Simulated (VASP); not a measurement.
# Ir (Im-3m) in VASP: relaxation of cell and atoms with LDA

Aim: the relaxation of cell and atoms of Ir with LDA.

Program: VASP 6.6.1. These are calculated values, not measurements. Logs are shortened: lines on timing, memory, paths and dates and some standing lists are left out, and cuts for length are marked.

### 1 The cell of the first run

Symmetry: Im-3m, No. 229, cubic system. The conventional cell has a = 3.040 Å, b = 3.040 Å, c = 3.040 Å, α = 90.00°, β = 90.00°, γ = 90.00°. Ir (site symmetry m-3m) has 14 Ir at 2.63 to 3.04 Å within 3.5 Å.

This isn't the form of Ir at room conditions, which is fcc.

### 2 Relaxation of cell and atoms, LDA, target pressure 20 GPa, at which the enthalpy is minimised

INCAR

```
PREC = Accurate ; ENCUT = 500
EDIFF = 1E-7 ; ISMEAR = 1
SIGMA = 0.05 ; LREAL = False
LASPH = True ; NELM = 120
ALGO = Normal ; ISIF = 3
LWAVE = False ; LCHARG = False
GGA = CA ; IBRION = 2
NSW = 50 ; EDIFFG = -0.01
PSTRESS = 200.0 ; GGA_COMPAT = False
NELMIN = 4
```

KPOINTS

```
Automatic mesh
0
Gamma
  20 20 20
```

POSCAR

```
Ir
1.0
    1.5200000000      1.5200000000      1.5200000000
   -1.5200000000      1.5200000000      1.5200000000
   -1.5200000000     -1.5200000000      1.5200000000
Ir
1
Direct
    0.0000000000      0.0000000000      0.0000000000
```

Potentials or basis: VASP PAW LDA potentials, release 64 (Ir).

Launch:

```console
$ cat potpaw_LDA.64/Ir/POTCAR > POTCAR
$ mpirun -np 1 vasp_std > vasp.out
```

OUTCAR:

```text
PREC = Accurate
   ENCUT = 500
   EDIFF = 1E-7
   ISMEAR = 1
   LREAL = False
   LASPH = True
   NELM = 120
   ISIF = 3
   GGA = CA
   IBRION = 2
   NSW = 50
   EDIFFG = -0.01
   PSTRESS = 200.0
   NELMIN = 4

 ion  position               nearest neighbor table
   1  0.000  0.000  0.000-

  LATTYP: Found a body centered cubic cell.
 ALAT       =     3.0400000000

  Lattice vectors:

 A1 = (   1.5200000000,  -1.5200000000,  -1.5200000000)
 A2 = (   1.5200000000,   1.5200000000,   1.5200000000)
 A3 = (  -1.5200000000,  -1.5200000000,   1.5200000000)

Analysis of symmetry for initial positions (statically):
=====================================================================
 Subroutine PRICEL returns:
 Original cell was already a primitive cell.

 Routine SETGRP: Setting up the symmetry group for a
 body centered cubic supercell.

 Subroutine GETGRP returns: Found 48 space group operations
 (whereof 48 operations were pure point group operations)
 out of a pool of 48 trial point group operations.

The static configuration has the point symmetry O_h .

Analysis of symmetry for dynamics (positions and initial velocities):
=====================================================================
 Subroutine PRICEL returns:
 Original cell was already a primitive cell.

 Routine SETGRP: Setting up the symmetry group for a
 body centered cubic supercell.

 Subroutine GETGRP returns: Found 48 space group operations
 (whereof 48 operations were pure point group operations)
 out of a pool of 48 trial point group operations.

The dynamic configuration has the point symmetry O_h .

 Subroutine INISYM returns: Found 48 space group operations
 (whereof 48 operations are pure point group operations),
 and found     1 'primitive' translations

----------------------------------------------------------------------------------------

                                     Primitive cell

  volume of cell :      14.0472

  direct lattice vectors                    reciprocal lattice vectors
     1.520000000  1.520000000  1.520000000     0.328947368  0.000000000  0.328947368
    -1.520000000  1.520000000  1.520000000    -0.328947368  0.328947368  0.000000000
    -1.520000000 -1.520000000  1.520000000     0.000000000 -0.328947368  0.328947368

  length of vectors
     2.632717228  2.632717228  2.632717228     0.465201830  0.465201830  0.465201830

  position of ions in fractional coordinates (direct lattice)
     0.000000000  0.000000000  0.000000000

  ion indices of the primitive-cell ions
   primitive index   ion index
                 1           1

----------------------------------------------------------------------------------------

 KPOINTS: Automatic mesh

Automatic generation of k-mesh.
 Grid dimensions read from file:
 generate k-points for:   20   20   20

 Generating k-lattice:

  Cartesian coordinates                     Fractional coordinates (reciprocal lattice)
     0.016447368  0.000000000  0.016447368     0.050000000  0.000000000  0.000000000
    -0.016447368  0.016447368  0.000000000     0.000000000  0.050000000  0.000000000
     0.000000000 -0.016447368  0.016447368     0.000000000  0.000000000  0.050000000

  Length of vectors
     0.023260091  0.023260091  0.023260091

  Shift w.r.t. Gamma in fractional coordinates (k-lattice)
     0.000000000  0.000000000  0.000000000

 Subroutine IBZKPT returns following result:
 ===========================================

 Found    256 irreducible k-points:

 Following reciprocal coordinates:
            Coordinates               Weight
  0.000000  0.000000  0.000000      1.000000
  0.050000  0.000000  0.000000     12.000000
  0.100000  0.000000  0.000000     12.000000
  0.150000  0.000000  0.000000     12.000000
  0.200000  0.000000  0.000000     12.000000
  0.250000  0.000000  0.000000     12.000000
[... 16 lines left out ...]
  0.300000  0.100000  0.000000     48.000000
  0.350000  0.100000 -0.000000     48.000000
 [... further k-points ...]
   k-points           NKPTS =    256   k-points in BZ     NKDIM =    256   number of bands    NBANDS=      8
   number of dos      NEDOS =    301   number of ions     NIONS =      1
   total plane-waves  NPLWV =   8000
   dimension x,y,z NGX =    20 NGY =   20 NGZ =   20
   dimension x,y,z NGXF=    40 NGYF=   40 NGZF=   40
   ions per type =               1
   NGX,Y,Z   is equivalent  to a cutoff of  12.63, 12.63, 12.63 a.u.
   NGXF,Y,Z  is equivalent  to a cutoff of  25.26, 25.26, 25.26 a.u.
 SYSTEM =  unknown system
   PREC   = accura    normal or accurate (medium, high low for compatibility)
   ISTART =      0    job   : 0-new  1-cont  2-samecut
   ICHARG =      2    charge: 1-file 2-atom 10-const
   ISPIN  =      1    spin polarized calculation?
   LNONCOLLINEAR =      F non collinear calculations
   LSORBIT =      F    spin-orbit coupling
   LASPH  =      T    aspherical Exc in radial PAW
   ENCUT  =  500.0 eV  36.75 Ry    6.06 a.u.   4.80  4.80  4.80*2*pi/ulx,y,z
   NELM   =    120;   NELMIN=  4; NELMDL= -5     # of ELM steps
   EDIFF  = 0.1E-06   stopping-criterion for ELM
   LREAL  =      F    real-space projection
   EDIFFG = -.1E-01   stopping-criterion for IOM
   NSW    =     50    number of steps for IOM
   IBRION =      2    ionic relax: 0-MD 1-quasi-New 2-CG
   NFREE  =      1    steps in history (QN), initial steepest desc. (CG)
   ISIF   =      3    stress and relaxation
   ISYM   =      2    0-nonsym 1-usesym 2-fastsym
   POTIM  = 0.5000    time-step for ionic-motion
   TEBEG  =    0.0;   TEEND  =   0.0 temperature during run
   PSTRESS=  200.0 pullay stress
   NELECT =       9.0000    total number of electrons
   NUPDOWN=      -1.0000    fix difference up-down
   EMIN   =  10.00;   EMAX   =-10.00  energy-range for DOS
   EFERMI =   0.00;   METHOD = LEGACY
   ISMEAR =     1;   SIGMA  =   0.05  broadening in eV -4-tet -1-fermi 0-gaus
   EFERMI_NEDOS =   21; number of points for ismear=-14 and -15
   IALGO  =     38    algorithm
   IMIX   =      4    mixing-type and parameters
     AMIX     =   0.40;   BMIX     =  1.00
     AMIX_MAG =   1.60;   BMIX_MAG =  1.00
  volume/ion in A,a.u.               =      14.05        94.80
  Fermi-wavevector in a.u.,A,eV,Ry     =   1.411320  2.667008 27.100403  1.991823
  Thomas-Fermi vector in A             =   2.533183
   LORBIT       =      0    0 simple, 1 ext, 2 COOP (PROOUT), +10 PAW based schemes
   GGA     = CA    functional components
   LHFCALC =     F    Hartree Fock is set to
   AEXX    =    0.0000 exact exchange contribution
   IVDW    =     0    specifies the selected vdW correction
   LEPSILON=     F    determine dielectric tensor
   LRPA    =     F    only Hartree local field effects (RPA)
 conjugate gradient relaxation of ions
 non-spin polarized calculation
 Methfessel and Paxton  Order N= 1 SIGMA  =   0.05
  energy-cutoff  :      500.00
  volume of cell :       14.05
 maximum number of plane-waves:       370
   NGX =  9   NGY =  9   NGZ =  9

--------------------------------------- Ionic step        1  -------------------------------------------

 number of electron       8.9999999 magnetization

 Free energy of the ion-electron system (eV)
  ---------------------------------------------------
  ext. energy  EPLUGINS =         0.00000000
  ---------------------------------------------------
  free energy    TOTEN  =        -9.63029603 eV

  energy without entropy =       -9.62978227  energy(sigma->0) =       -9.63012478

------------------------ aborting loop because EDIFF is reached ----------------------------------------

  FORCE on cell =-STRESS in cart. coord.  units (eV):
  Direction    XX          YY          ZZ          XY          YZ          ZX
  --------------------------------------------------------------------------------------
  -------------------------------------------------------------------------------------
  Total        0.8501832      0.8501832      0.8501832      0.0000000      0.0000000      0.0000000
  in kB       96.9688749     96.9688749     96.9688749      0.0000000      0.0000000      0.0000000
  external PRESSURE =    -103.0311251 kB  Pullay stress =     200.0000000 kB

 VOLUME and BASIS-vectors are now :
 -----------------------------------------------------------------------------
  energy-cutoff  :      500.00
  volume of cell :       14.05
      direct lattice vectors                 reciprocal lattice vectors
     1.520000000  1.520000000  1.520000000     0.328947368  0.000000000  0.328947368
    -1.520000000  1.520000000  1.520000000    -0.328947368  0.328947368  0.000000000
    -1.520000000 -1.520000000  1.520000000     0.000000000 -0.328947368  0.328947368
[... 81 lines left out ...]
  FREE ENERGIE OF THE ION-ELECTRON SYSTEM (eV)
  ---------------------------------------------------
  free  energy   TOTEN  =        -9.6020850567 eV

  energy  without entropy=       -9.6016141654  energy(sigma->0) =       -9.60192809

  enthalpy is  TOTEN    =        -7.8875917389 eV   P V=        1.7144933178

--------------------------------------- Ionic step        4  -------------------------------------------

 number of electron       9.0000000 magnetization

 Free energy of the ion-electron system (eV)
  ---------------------------------------------------
  ext. energy  EPLUGINS =         0.00000000
  ---------------------------------------------------
  free energy    TOTEN  =        -9.60028471 eV

  energy without entropy =       -9.59981586  energy(sigma->0) =       -9.60012843

 E-fermi :  10.6179     XC(G=0): -14.3029

 val. band max:       10.6136105605   @ k =   0.1000  -0.4000   0.1000
 cond. band min:      10.6200042398   @ k =   0.2000   0.1000   0.1000
 fundamental gap:      0.0063936792
 Fermi energy:        10.6179433994

 k-point     1 :       0.0000    0.0000    0.0000
  band No.  band energies     occupation
      1      -0.5789      2.00000
      2       6.6542      2.00000
      3       6.6542      2.00000
      4       6.6542      2.00000
      5      10.0000      2.00000
      6      10.0000      2.00000
      7      27.5451      0.00000
      8      27.5451      0.00000

 k-point     2 :       0.0500    0.0000    0.0000
  band No.  band energies     occupation
      1      -0.4564      2.00000
      2       6.5952      2.00000
      3       6.6508      2.00000
      4       6.7647      2.00000
      5       9.9145      2.00000
      6      10.0035      2.00000
      7      27.6260      0.00000
      8      27.7397      0.00000
[... 221 lines left out ...]
 k-point    23 :       0.3000    0.1000    0.0000
  band No.  band energies     occupation
      1       2.1509      2.00000
      2       5.6182      2.00000
      3       6.1708      2.00000
      4       9.1820      2.00000
      5       9.7665      2.00000
      6      10.3627      2.00000
      7      26.6486      0.00000
      8      27.5264      0.00000

 k-point    24 :       0.3500    0.1000   -0.0000
  band No.  band energies     occupation
      1       2.6693      2.00000
      2       5.3317      2.00000
      3       6.4402      2.00000
      4       9.3268      2.00000
      5      10.4259      2.00000
      6      10.8643     -0.00000
      7      24.8758      0.00000
      8      26.4794      0.00000

 [... further k-points ...]

------------------------ aborting loop because EDIFF is reached ----------------------------------------

  FORCE on cell =-STRESS in cart. coord.  units (eV):
  Direction    XX          YY          ZZ          XY          YZ          ZX
  --------------------------------------------------------------------------------------
  -------------------------------------------------------------------------------------
  Total        1.7046450      1.7046450      1.7046450      0.0000000      0.0000000     -0.0000000
  in kB      199.0637053    199.0637053    199.0637053      0.0000000      0.0000000     -0.0000000
  external PRESSURE =      -0.9362947 kB  Pullay stress =     200.0000000 kB

 VOLUME and BASIS-vectors are now :
 -----------------------------------------------------------------------------
  energy-cutoff  :      500.00
  volume of cell :       13.72
      direct lattice vectors                 reciprocal lattice vectors
     1.508102368  1.508102368  1.508102368     0.331542480  0.000000000  0.331542480
    -1.508102368  1.508102368  1.508102368    -0.331542480  0.331542480  0.000000000
    -1.508102368 -1.508102368  1.508102368     0.000000000 -0.331542480  0.331542480

 POSITION                                       TOTAL-FORCE (eV/Angst)
 -----------------------------------------------------------------------------------
     -1.50810      1.50810      1.50810         0.000000      0.000000      0.000000
 -----------------------------------------------------------------------------------
    total drift:                                0.000000     -0.000000      0.000000

  FREE ENERGIE OF THE ION-ELECTRON SYSTEM (eV)
  ---------------------------------------------------
  free  energy   TOTEN  =        -9.6002847135 eV

  energy  without entropy=       -9.5998158631  energy(sigma->0) =       -9.60012843

  enthalpy is  TOTEN    =        -7.8876218905 eV   P V=        1.7126628230

 reached required accuracy - stopping structural energy minimisation
```

Wall time 48 s (1 thread of Intel Xeon 8481C, shared host); peak memory 0.16 GiB.

What came out:

| Quantity | Value |
| --- | --- |
| Free energy | -9.6003 eV |
| Relaxed volume | 13.72 Å³/atom |
| Relaxed cell | a = 2.612 Å, b = 2.612 Å, c = 2.612 Å, α = 70.53°, β = 109.47°, γ = 70.53° |
| Space group after relaxing (to 0.1 Å) | Im-3m (No. 229) |
| Energy change on relaxing (the run minimises the enthalpy) | +30.0 meV/atom |
| Ionic steps | 4 |
| Pressure after relaxing | 19.9 GPa |
| Band gap on the k mesh | zero (an odd number of electrons rules out a gap without spin polarisation) |

The path:
```csv
step,energy change (eV),largest force (eV/Å),pressure (GPa),volume (Å³)
1,0.0000,0.0000,9.70,14.05
2,0.4700,0.0000,85.04,12.29
3,0.0282,0.0000,19.42,13.73
4,0.0300,0.0000,19.91,13.72
```

Final structure:
```
Ir
1.0
     1.50810    1.50810    1.50810
    -1.50810    1.50810    1.50810
    -1.50810   -1.50810    1.50810
Ir
1
Direct
  0.00000 0.00000 0.00000
```

Caveat: the cell is relaxed towards a set pressure, so the run minimises the enthalpy, not the energy; spin-orbit coupling is left out, which moves the levels of the heavy elements.
